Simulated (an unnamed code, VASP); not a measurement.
## One calculation of TaS2, two programs

```
CELL_PARAMETERS angstrom
3.26785 0.00000 0.00000
-1.63392 2.83004 0.00000
0.00000 0.00000 24.68000
ATOMIC_POSITIONS crystal
S 0.00000 0.00000 0.56169
S 0.00000 0.00000 0.68857
Ta 0.33333 0.66667 0.62491
```

Alike in both runs: task single point; functional PBEsol; dispersion D4; k mesh 12 × 12 × 1; occupations gaussian, width 0.04 eV; no spin polarisation.

|  | VASP | unnamed code |
| --- | --- | --- |
| version | VASP 6.6.1 | unnamed code |
| potentials or method | VASP PAW PBE potentials, release 64 (S, Ta_pv), cutoff 400 eV | scalar-relativistic, plane waves, PAW |
| valence electrons in the cell | 23 | 25 |

|  | VASP | unnamed code | unnamed code less VASP |
| --- | --- | --- | --- |
| gap on the k mesh at the Fermi level (eV) | none | none | - |
| rms of the force components (eV/Å) | 0.055 | 0.055 | 0.0000 |

VASP's potentials were made for PBE, not for PBEsol, and the unnamed code warns of the same on its side. A gap of «none» marks a metal or a gap that the smearing closes. VASP's potentials hold 23 valence electrons a cell and the unnamed code's 25, so a difference there can come from the potentials and not from the codes.

Neither program's run includes spin-orbit coupling.

Run times:

- unnamed code: 7.7 s of wall time on 2 threads of an AMD EPYC 7R43 (Zen 3), started by `dft run input.yaml --threads 2 --pin off --max-ram 5120MiB --backend cpu --events-out ev --progress --plain --runs-dir out`.

Each run was timed once on a shared host, so it is rough. A time includes anything else that the run computed. The unnamed code was a development build. These times show the scale of the cost.
